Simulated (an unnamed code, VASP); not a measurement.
MnO in VASP and in the unnamed code

```
CELL_PARAMETERS angstrom
-1.99695 -1.99695 4.19532
-4.19532 -1.99695 1.99695
-1.99695 -4.19532 1.99695
ATOMIC_POSITIONS crystal
Mn 0.00000 0.00000 0.00000
Mn 0.50000 0.50000 0.50000
O 0.25000 0.25000 0.25000
O 0.75000 0.75000 0.75000
```

Alike in both runs: functional LDA; k mesh 15 × 15 × 15; occupations gaussian, width 0.02 eV; collinear spin.

The unnamed code relaxed the structure, and its values are those at the end. VASP's run is a single point on that final structure, the one shown.

|  | VASP | unnamed code |
| --- | --- | --- |
| version | VASP 6.6.1 | unnamed code |
| potentials or method | VASP PAW LDA potentials, release 64 (Mn_pv, O) | scalar-relativistic, plane waves, PAW |
| plane-wave cutoff (eV) | 520 | 420 |
| valence electrons in the cell | 38 | 42 |

|  | VASP | unnamed code | unnamed code less VASP |
| --- | --- | --- | --- |
| gap on the k mesh at the Fermi level (eV) | 0.49 | 0.60 | +0.115 |
| least direct gap on the mesh (eV) | 0.58 | 0.70 | +0.118 |
| pressure (GPa) | -0.1 | 0.0 | +0.11 |
| net moment per atom (μB) | 0.00 | 0.00 | 0.000 |
| size of the moment on the site where the two differ most (μB) | 4.12 | 3.84 | -0.277 |

LDA's correlation is that of Perdew and Zunger in VASP and of Perdew and Wang (1992) in the unnamed code. Site moments also hang on the region over which each program counts them. VASP's potentials hold 38 valence electrons a cell and the unnamed code's 42, so a difference there can come from the potentials and not from the codes.

Cost of the runs:

|  | VASP | unnamed code |
| --- | --- | --- |
| wall time | not given | 68 s |
| run on | 1 core | 1 thread |
| processor | virtual AMD Turin | Arm Neoverse V1 |
| launch command | `mpirun -np 1 vasp_std > vasp.out` | `dft run input.yaml --threads 1 --pin off --max-ram 3072MiB --backend cpu --events-out ev --progress --plain --runs-dir out` |

Each time is that of a single run on a shared host, so it is rough. The unnamed code's time covers its whole relaxation, of 2 steps. The unnamed code was a development build.
